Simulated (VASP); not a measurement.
# LiH4IO2 (P-1) in VASP: relaxation of the atoms with PBE

Aim: the relaxation of the atoms of LiH4IO2 with PBE.

Program: VASP 6.6.1. These are calculated values, not measurements. Logs are shortened: lines on timing, memory, paths and dates and some standing lists are left out, and cuts for length are marked.

## 1. The cell of the first run

The typed cell holds 16 atoms: a = 5.454 Å, b = 6.842 Å, c = 6.970 Å, α = 61.90°, β = 80.72°, γ = 67.02°.

## 2. Relaxation of the atoms, PBE

INCAR reads:

```
SYSTEM = LiH4IO2
PREC = Accurate
ENCUT = 650
EDIFF = 1E-7
ISMEAR = -1
SIGMA = 0.02
LREAL = .FALSE.
LASPH = .TRUE.
NELM = 120
ALGO = Normal
ISIF = 2
LWAVE = .FALSE.
LCHARG = .FALSE.
GGA = PE
IBRION = 2
NSW = 80
EDIFFG = -0.02
GGA_COMPAT = .FALSE.
NELMIN = 4
KPAR = 4
```

KPOINTS reads:

```
regular mesh
0
G
  5 4 4
  0 0 0
```

POSCAR reads:

```
LiH4IO2
1.0
    5.4540000000      0.0000000000      0.0000000000
    2.6711800000      6.2990300000      0.0000000000
    1.1239800000      3.0893000000      6.1460400000
Li H I O
2 8 2 4
Direct
    0.2970000000      0.4060000000      0.4800000000
    0.7030000000      0.5940000000      0.5200000000
    0.9800000000      0.7100000000      0.1880000000
    0.0200000000      0.2900000000      0.8120000000
    0.0600000000      0.8000000000      0.2900000000
    0.9400000000      0.2000000000      0.7100000000
    0.5700000000      0.6100000000      0.1900000000
    0.4300000000      0.3900000000      0.8100000000
    0.7100000000      0.3800000000      0.2700000000
    0.2900000000      0.6200000000      0.7300000000
    0.2530900000      0.1325200000      0.2233800000
    0.7469100000      0.8674800000      0.7766200000
    0.9850000000      0.7067000000      0.3080000000
    0.0150000000      0.2933000000      0.6920000000
    0.6060000000      0.4825000000      0.3072000000
    0.3940000000      0.5175000000      0.6928000000
```

Potentials or basis: VASP PAW PBE potentials, release 64 (Li_sv, H, I, O).

Launch:

```sh
$ cat potpaw_PBE.64/Li_sv/POTCAR potpaw_PBE.64/H/POTCAR potpaw_PBE.64/I/POTCAR potpaw_PBE.64/O/POTCAR > POTCAR
$ mpirun -np 4 vasp_std > vasp.out
```

OUTCAR:

```text
SYSTEM = LiH4IO2
   PREC = Accurate
   ENCUT = 650
   EDIFF = 1E-7
   ISMEAR = -1
   LREAL = .FALSE.
   LASPH = .TRUE.
   NELM = 120
   ISIF = 2
   GGA = PE
   IBRION = 2
   NSW = 80
   EDIFFG = -0.02
   NELMIN = 4

 ion  position               nearest neighbor table
   1  0.297  0.406  0.480-  15 2.00  13 2.04  14 2.06  16 2.17
   2  0.703  0.594  0.520-  16 2.00  14 2.04  13 2.06  15 2.17
   3  0.980  0.710  0.188-  13 0.83
   4  0.020  0.290  0.812-  14 0.83
   5  0.060  0.800  0.290-  13 0.84
   6  0.940  0.200  0.710-  14 0.84
   7  0.570  0.610  0.190-  15 0.84
   8  0.430  0.390  0.810-  16 0.84
   9  0.710  0.380  0.270-  15 0.83
  10  0.290  0.620  0.730-  16 0.83
  11  0.253  0.133  0.223-
  12  0.747  0.867  0.777-
  13  0.985  0.707  0.308-   3 0.83   5 0.84   1 2.04   2 2.06
  14  0.015  0.293  0.692-   4 0.83   6 0.84   2 2.04   1 2.06
  15  0.606  0.483  0.307-   9 0.83   7 0.84   1 2.00   2 2.17
  16  0.394  0.517  0.693-  10 0.83   8 0.84   2 2.00   1 2.17

  LATTYP: Found a triclinic cell.
 ALAT       =    13.2855952345
 B/A-ratio  =     0.5183323360
 C/A-ratio  =     0.9258112268
 COS(alpha) =     0.0049485697
 COS(beta)  =     0.4738157553
 COS(gamma) =     0.8627360784

  Lattice vectors:

 A1 = (   7.1128400000,  -9.3883300000,  -6.1460400000)
 A2 = (   2.7828200000,  -6.2990300000,   0.0000000000)
 A3 = (   0.4232200000,   0.1204300000, -12.2920800000)

Analysis of symmetry for initial positions (statically):
=====================================================================
 Subroutine PRICEL returns:
 Original cell was already a primitive cell.

 Routine SETGRP: Setting up the symmetry group for a
 triclinic supercell.

 Subroutine GETGRP returns: Found  2 space group operations
 (whereof  2 operations were pure point group operations)
 out of a pool of  2 trial point group operations.

The static configuration has the point symmetry S_2 .

Analysis of symmetry for dynamics (positions and initial velocities):
=====================================================================
 Subroutine PRICEL returns:
 Original cell was already a primitive cell.

 Routine SETGRP: Setting up the symmetry group for a
 triclinic supercell.

 Subroutine GETGRP returns: Found  2 space group operations
 (whereof  2 operations were pure point group operations)
 out of a pool of  2 trial point group operations.

The dynamic configuration has the point symmetry S_2 .

 Subroutine INISYM returns: Found  2 space group operations
 (whereof  2 operations are pure point group operations),
 and found     1 'primitive' translations

----------------------------------------------------------------------------------------

                                     Primitive cell

  volume of cell :     211.1466

  direct lattice vectors                    reciprocal lattice vectors
     5.454000000  0.000000000  0.000000000     0.183351669 -0.077752497  0.005551083
     2.671180000  6.299030000  0.000000000     0.000000000  0.158754602 -0.079797820
     1.123980000  3.089300000  6.146040000     0.000000000  0.000000000  0.162706393

  length of vectors
     5.454000000  6.842001281  6.970000948     0.199233781  0.177681501  0.162706393

  position of ions in fractional coordinates (direct lattice)
     0.297000000  0.406000000  0.480000000
     0.703000000  0.594000000  0.520000000
     0.980000000  0.710000000  0.188000000
     0.020000000  0.290000000  0.812000000
     0.060000000  0.800000000  0.290000000
     0.940000000  0.200000000  0.710000000
[... 8 lines left out ...]
     0.606000000  0.482500000  0.307200000
     0.394000000  0.517500000  0.692800000

  ion indices of the primitive-cell ions
   primitive index   ion index
                 1           1
                 2           2
                 3           3
                 4           4
                 5           5
                 6           6
[... 8 lines left out ...]
                15          15
                16          16

----------------------------------------------------------------------------------------

 KPOINTS: regular mesh

Automatic generation of k-mesh.
 Grid dimensions read from file:
 generate k-points for:    5    4    4

 Generating k-lattice:

  Cartesian coordinates                     Fractional coordinates (reciprocal lattice)
     0.036670334 -0.015550499  0.001110217     0.200000000  0.000000000  0.000000000
     0.000000000  0.039688650 -0.019949455     0.000000000  0.250000000  0.000000000
     0.000000000  0.000000000  0.040676598     0.000000000  0.000000000  0.250000000

  Length of vectors
     0.039846756  0.044420375  0.040676598

  Shift w.r.t. Gamma in fractional coordinates (k-lattice)
     0.000000000  0.000000000  0.000000000

 Subroutine IBZKPT returns following result:
 ===========================================

 Found     42 irreducible k-points:

 Following reciprocal coordinates:
            Coordinates               Weight
  0.000000  0.000000  0.000000      1.000000
  0.200000  0.000000  0.000000      2.000000
  0.400000  0.000000 -0.000000      2.000000
  0.000000  0.250000  0.000000      2.000000
  0.200000  0.250000  0.000000      2.000000
  0.400000  0.250000  0.000000      2.000000
[... 16 lines left out ...]
  0.200000  0.500000  0.250000      2.000000
  0.400000  0.500000  0.250000      2.000000
 [... further k-points ...]
   k-points           NKPTS =     42   k-points in BZ     NKDIM =     42   number of bands    NBANDS=     35
   number of dos      NEDOS =    301   number of ions     NIONS =     16
   total plane-waves  NPLWV = 172800
   dimension x,y,z NGX =    48 NGY =   60 NGZ =   60
   dimension x,y,z NGXF=    96 NGYF=  120 NGZF=  120
   ions per type =               2   8   2   4
   NGX,Y,Z   is equivalent  to a cutoff of  14.63, 14.58, 14.31 a.u.
   NGXF,Y,Z  is equivalent  to a cutoff of  29.26, 29.16, 28.62 a.u.
 SYSTEM =  LiH4IO2
   PREC   = accura    normal or accurate (medium, high low for compatibility)
   ISTART =      0    job   : 0-new  1-cont  2-samecut
   ICHARG =      2    charge: 1-file 2-atom 10-const
   ISPIN  =      1    spin polarized calculation?
   LNONCOLLINEAR =      F non collinear calculations
   LSORBIT =      F    spin-orbit coupling
   LASPH  =      T    aspherical Exc in radial PAW
   ENCUT  =  650.0 eV  47.77 Ry    6.91 a.u.  11.34 14.22 14.49*2*pi/ulx,y,z
   NELM   =    120;   NELMIN=  4; NELMDL= -5     # of ELM steps
   EDIFF  = 0.1E-06   stopping-criterion for ELM
   LREAL  =      F    real-space projection
   EDIFFG = -.2E-01   stopping-criterion for IOM
   NSW    =     80    number of steps for IOM
   IBRION =      2    ionic relax: 0-MD 1-quasi-New 2-CG
   NFREE  =      1    steps in history (QN), initial steepest desc. (CG)
   ISIF   =      2    stress and relaxation
   ISYM   =      2    0-nonsym 1-usesym 2-fastsym
   POTIM  = 0.5000    time-step for ionic-motion
   TEBEG  =    0.0;   TEEND  =   0.0 temperature during run
   PSTRESS=    0.0 pullay stress
   NELECT =      52.0000    total number of electrons
   NUPDOWN=      -1.0000    fix difference up-down
   EMIN   =  10.00;   EMAX   =-10.00  energy-range for DOS
   EFERMI =   0.00;   METHOD = LEGACY
   ISMEAR =    -1;   SIGMA  =   0.02  broadening in eV -4-tet -1-fermi 0-gaus
   EFERMI_NEDOS =   21; number of points for ismear=-14 and -15
   IALGO  =     38    algorithm
   IMIX   =      4    mixing-type and parameters
     AMIX     =   0.40;   BMIX     =  1.00
     AMIX_MAG =   1.60;   BMIX_MAG =  1.00
  volume/ion in A,a.u.               =      13.20        89.06
  Fermi-wavevector in a.u.,A,eV,Ry     =   1.026159  1.939159 14.326959  1.053002
  Thomas-Fermi vector in A             =   2.160037
   LORBIT       =      0    0 simple, 1 ext, 2 COOP (PROOUT), +10 PAW based schemes
   GGA     = PE    functional components
   LHFCALC =     F    Hartree Fock is set to
   AEXX    =    0.0000 exact exchange contribution
   IVDW    =     0    specifies the selected vdW correction
   LEPSILON=     F    determine dielectric tensor
   LRPA    =     F    only Hartree local field effects (RPA)
 conjugate gradient relaxation of ions
 non-spin polarized calculation
  energy-cutoff  :      650.00
  volume of cell :      211.15
 maximum number of plane-waves:      7973
 NGX is ok and might be reduce to    48
   NGX = 23   NGY = 29   NGZ = 29

--------------------------------------- Ionic step        1  -------------------------------------------

 number of electron      52.0000005 magnetization

 Free energy of the ion-electron system (eV)
  ---------------------------------------------------
  ext. energy  EPLUGINS =         0.00000000
  ---------------------------------------------------
  free energy    TOTEN  =       -65.52122791 eV

  energy without entropy =      -65.52122791  energy(sigma->0) =      -65.52122791

------------------------ aborting loop because EDIFF is reached ----------------------------------------

  FORCE on cell =-STRESS in cart. coord.  units (eV):
  Direction    XX          YY          ZZ          XY          YZ          ZX
  --------------------------------------------------------------------------------------
  -------------------------------------------------------------------------------------
  Total       14.3273656     34.4266524     32.2139647      4.7901733      2.3167213      0.1226424
  in kB      108.7158170    261.2288775    244.4390394     36.3477566     17.5792433      0.9306082
  external PRESSURE =     204.7945780 kB  Pullay stress =       0.0000000 kB
[... 131 lines left out ...]
  FREE ENERGIE OF THE ION-ELECTRON SYSTEM (eV)
  ---------------------------------------------------
  free  energy   TOTEN  =       -48.1550394079 eV

  energy  without entropy=      -48.1549241756  energy(sigma->0) =      -48.15498179

[... ionic steps 4 to 75 ...]

--------------------------------------- Ionic step       76  -------------------------------------------

 number of electron      52.0000002 magnetization

------------------------ aborting loop because EDIFF is reached ----------------------------------------

  FORCE on cell =-STRESS in cart. coord.  units (eV):
  Direction    XX          YY          ZZ          XY          YZ          ZX
  --------------------------------------------------------------------------------------
  -------------------------------------------------------------------------------------
  Total        0.1977427      0.9892231      0.3003644     -0.0280035     -0.1373616     -0.0002644
  in kB        1.5004681      7.5062088      2.2791602     -0.2124898     -1.0422978     -0.0020060
  external PRESSURE =       3.7619457 kB  Pullay stress =       0.0000000 kB
[... 85 lines left out ...]
  energy  without entropy=      -71.6992428217  energy(sigma->0) =      -71.69924282

--------------------------------------- Ionic step       78  -------------------------------------------

 number of electron      52.0000003 magnetization

 Free energy of the ion-electron system (eV)
  ---------------------------------------------------
  ext. energy  EPLUGINS =         0.00000000
  ---------------------------------------------------
  free energy    TOTEN  =       -71.69929202 eV

  energy without entropy =      -71.69929202  energy(sigma->0) =      -71.69929202

 E-fermi :   0.6389     XC(G=0):  -7.8090

 val. band max:        0.0501420509   @ k =   0.0000   0.5000   0.5000
 cond. band min:       3.9312686547   @ k =   0.0000   0.0000   0.0000
 fundamental gap:      3.8811266038
 Fermi energy:         0.6388707325

 k-point     1 :       0.0000    0.0000    0.0000
  band No.  band energies     occupation
      1     -43.8203      2.00000
      2     -43.8103      2.00000
      3     -20.3225      2.00000
      4     -20.1948      2.00000
      5     -20.1100      2.00000
      6     -20.0681      2.00000
[... 901 lines left out ...]
     34       8.0343      0.00000
     35       8.5310      0.00000

 [... further k-points ...]

------------------------ aborting loop because EDIFF is reached ----------------------------------------

  FORCE on cell =-STRESS in cart. coord.  units (eV):
  Direction    XX          YY          ZZ          XY          YZ          ZX
  --------------------------------------------------------------------------------------
  -------------------------------------------------------------------------------------
  Total        0.1443125      0.8659681      0.2824811     -0.0530262     -0.1461920     -0.0038397
  in kB        1.0950407      6.5709515      2.1434622     -0.4023618     -1.1093025     -0.0291353
  external PRESSURE =       3.2698181 kB  Pullay stress =       0.0000000 kB
[... 31 lines left out ...]
  FREE ENERGIE OF THE ION-ELECTRON SYSTEM (eV)
  ---------------------------------------------------
  free  energy   TOTEN  =       -71.6992920239 eV

  energy  without entropy=      -71.6992920239  energy(sigma->0) =      -71.69929202

 reached required accuracy - stopping structural energy minimisation
```

Wall time 1.6 h (4 MPI ranks of Intel Xeon Platinum 8488C (Sapphire Rapids), shared host); peak memory 0.79 GiB.

Results:

- Free energy: -71.6993 eV
- Pressure after relaxing: 0.3 GPa
- Largest force after relaxing: 0.019 eV/Å
- Band gap on the k mesh: 3.88 eV (least direct gap 3.89 eV)

Forces on the atoms (eV/Å):
```
Li   0.001  0.007  0.002
Li  -0.001 -0.007 -0.002
H   -0.008  0.004 -0.007
H    0.008 -0.004  0.007
H    0.012  0.012  0.009
H   -0.012 -0.012 -0.009
H    0.000 -0.011 -0.001
H    0.000  0.011  0.001
H   -0.009 -0.014 -0.009
H    0.009  0.014  0.009
I   -0.006  0.001  0.001
I    0.006 -0.001 -0.001
O    0.012 -0.010 -0.007
O   -0.012  0.010  0.007
O    0.010  0.010  0.010
O   -0.010 -0.010 -0.010
```

Stress tensor (GPa, compression positive):
```
 0.11 -0.04  0.00
-0.04  0.66 -0.11
 0.00 -0.11  0.21
```

Final structure:
```
CELL_PARAMETERS angstrom
5.45400 0.00000 0.00000
2.67118 6.29903 0.00000
1.12398 3.08930 6.14604
ATOMIC_POSITIONS crystal
Li 0.29483 0.40950 0.48409
Li 0.70517 0.59050 0.51591
H 0.94164 0.74375 0.15553
H 0.05836 0.25625 0.84447
H 0.01723 0.85078 0.28269
H 0.98277 0.14922 0.71731
H 0.58599 0.60847 0.15765
H 0.41401 0.39153 0.84235
H 0.77193 0.35049 0.29863
H 0.22807 0.64951 0.70137
I 0.24537 0.13284 0.21898
I 0.75463 0.86716 0.78102
O 0.98426 0.70963 0.30350
O 0.01574 0.29037 0.69650
O 0.61105 0.47938 0.30776
O 0.38895 0.52062 0.69224
```

Levels at points of the mesh, in eV from the valence-band top:
| k point | band 23 | band 24 | band 25 | band 26 | band 27 | band 28 | band 29 | band 30 |
| --- | --- | --- | --- | --- | --- | --- | --- | --- |
| (0.00, 0.00, 0.00) | -0.56 | -0.41 | -0.11 | -0.01 | 3.88 | 5.49 | 6.50 | 6.51 |
| (0.00, 0.50, 0.00) | -0.66 | -0.40 | -0.28 | 0.00 | 5.18 | 5.44 | 6.39 | 7.06 |
| (0.00, 0.00, 0.50) | -0.67 | -0.53 | -0.28 | -0.07 | 4.93 | 5.88 | 6.10 | 6.69 |
| (0.00, 0.50, 0.50) | -0.65 | -0.38 | -0.38 | 0.00 | 5.12 | 5.68 | 6.15 | 6.78 |

Caveat: spin-orbit coupling is left out, which moves the levels of the heavy elements.
